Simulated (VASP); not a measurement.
Write the native input for VASP 6.6.1 that does the following.

```
Task                   : single point
Functional             : r2SCAN
Potentials or basis    : VASP PAW PBE potentials, release 64 (Pt, Se)
Cutoff                 : 550 eV
k mesh                 : 6 × 6 × 6
Occupations            : gaussian, width 0.05 eV
Spin                   : collinear spin
Starting moments       : [0.2, 0.13] μB
Hubbard terms          : Pt d U = 4.0 eV, J = 0.5 eV
Dipole correction      : no
LDAUTYPE               : 1
Hund's J               : 0.5
Further INCAR settings : ALGO = Normal; EDIFF = 1e-06; NBANDS = 19
```

Crystal: PtSe.

```
Pt Se
1.0
     0.00000    2.79841    2.79841
     2.79841    0.00000    2.79841
     2.79841    2.79841    0.00000
Pt Se
1 1
Direct
  0.50000 0.50000 0.50000
  0.00000 0.00000 0.00000
```

One way to write it, as run:

POSCAR

```
PtSe
1.0
    0.0000000000      2.7984111300      2.7984111300
    2.7984111300      0.0000000000      2.7984111300
    2.7984111300      2.7984111300      0.0000000000
Pt Se
1 1
Direct
    0.5000000000      0.5000000000      0.5000000000
    0.0000000000      0.0000000000      0.0000000000
```

INCAR.step1

```
SYSTEM = PtSe
ALGO = Normal ; EDIFF = 1E-5
ENCUT = 550 ; GGA = PE
GGA_COMPAT = .False. ; ISMEAR = 0
ISPIN = 2 ; LASPH = .True.
LCHARG = .False. ; LDAU = .True.
LDAUJ = 0.5 0 ; LDAUL = 2 -1
LDAUTYPE = 1 ; LDAUU = 4 0
LMAXMIX = 4 ; LREAL = .False.
LWAVE = .True. ; MAGMOM = 0.2 0.13
NBANDS = 19 ; NELM = 200
PREC = Accurate ; SIGMA = 0.05
```

INCAR.step2

```
SYSTEM = PtSe
ALGO = Normal ; EDIFF = 1E-6
ENCUT = 550 ; GGA_COMPAT = .False.
ISIF = 2 ; ISMEAR = 0
ISPIN = 2 ; ISTART = 1
LASPH = .True. ; LCHARG = .True.
LDAU = .True. ; LDAUJ = 0.5 0
LDAUL = 2 -1 ; LDAUPRINT = 1
LDAUTYPE = 1 ; LDAUU = 4 0
LELF = .True. ; LMAXMIX = 4
LMIXTAU = .True. ; LORBIT = 11
LREAL = .False. ; LVHAR = .True.
LWAVE = .False. ; MAGMOM = 0.2 0.13
METAGGA = R2SCAN ; NBANDS = 19
NELM = 200 ; PREC = Accurate
SIGMA = 0.05
```

KPOINTS

```
k-points
0
Gamma
  6 6 6
  0 0 0
```

Potentials or basis: VASP PAW PBE potentials, release 64 (Pt, Se).

The run is started by

```sh
$ cat potpaw_PBE.64/Pt/POTCAR potpaw_PBE.64/Se/POTCAR > POTCAR
$ cp INCAR.step1 INCAR
$ mpirun -np 1 vasp_std > vasp.out
$ cp INCAR.step2 INCAR
$ mpirun -np 1 vasp_std > vasp.out
```

Results of the run:

```yaml
Pressure: -17.3 GPa
Net_moment: 0.39 μB per cell
Site_moments: Pt +0.25; Se +0.09 μB
Valence_electrons_inside_the_program's_atomic_spheres: Pt 9.10; Se 3.67
```

Caveat: the cell stands under tension; a moment this small can come from the mesh or the smearing; the PAW data sets were made with another functional, which shifts forces and pressure a little.

It took 2 min on 1 thread of Intel Xeon 8481C, on a shared host, peak memory 0.21 GiB.
